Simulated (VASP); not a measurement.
Write the native input for VASP 6.6.1 that does the following.

| Quantity | Value |
| --- | --- |
| Task | single point |
| Functional | PBE |
| Dispersion | D3(BJ) |
| Potentials or basis | VASP PAW PBE potentials, release 64 (Ba_sv, O) |
| Cutoff | 520 eV |
| k mesh | 2 × 2 × 2 |
| Occupations | gaussian, width 0.1 eV |
| Spin | no spin polarisation |
| Dipole correction | no |
| Further INCAR settings | LREAL = Auto; ALGO = Normal; EDIFF = 1e-06; NBANDS = 97 |

The structure of Ba16O (a cell with a defect) lies in POSCAR:

```
Ba16O
1.0
   10.0400000000      0.0000000000      0.0000000000
    0.0000000000     10.0400000000      0.0000000000
    0.0000000000      0.0000000000     10.0400000000
Ba O
16 1
Direct
    0.0254642430      0.0014299801      0.0003656375
    0.4748654382      0.0015016932      0.0003061753
    0.0005593625      0.4954576693      0.0047764940
   -0.0051527888     -0.0012464143      0.5137968127
    0.2501315737      0.2168552789      0.2405810757
    0.4997695219      0.4954432271      0.0047727092
    0.5054854582     -0.0012265936      0.5137986056
    0.7501312749      0.2455433267      0.2532488048
   -0.0027175299      0.5024034861      0.4936316733
    0.2501723108      0.7764459163      0.2366785857
    0.2501808765      0.2621784861      0.7384441235
    0.5030366534      0.5023865538      0.4936331673
    0.7501123506      0.7545991036      0.2483904382
    0.7501660359      0.2563466135      0.7521728088
    0.2501883466      0.7420026892      0.7475699203
    0.7501299801      0.7436941235      0.7573481076
    0.2501749004      0.9869424303      0.1030669323
```

These files were run (other wordings do the same):

INCAR

```
SYSTEM = Ba16O
PREC = Accurate ; ENCUT = 520
EDIFF = 1E-6 ; ISMEAR = 0
SIGMA = 0.1 ; LREAL = Auto
LASPH = .True. ; NELM = 100
ALGO = Normal ; ISIF = 2
LWAVE = .False. ; LCHARG = .False.
GGA = PE ; IVDW = 12
NBANDS = 97
```

KPOINTS

```
regular mesh
0
Gamma
  2 2 2
  0 0 0
```

Potentials or basis: VASP PAW PBE potentials, release 64 (Ba_sv, O).

Launch:

```console
$ cat potpaw_PBE.64/Ba_sv/POTCAR potpaw_PBE.64/O/POTCAR > POTCAR
$ mpirun -np 1 vasp_std > vasp.out
```

It gave:

* Pressure: -0.2 GPa
* Largest force: 0.332 eV/Å
* Band gap on the k mesh: zero (bands 83 and 84 overlap by 0.43 eV)
* Dispersion energy per atom: -0.192 eV

Caveat: spin-orbit coupling is left out, which moves the levels of the heavy elements.

It took 26 min on 1 thread of Oxide Virtual Turin-like Processor (shared host), peak memory 1.2 GiB.
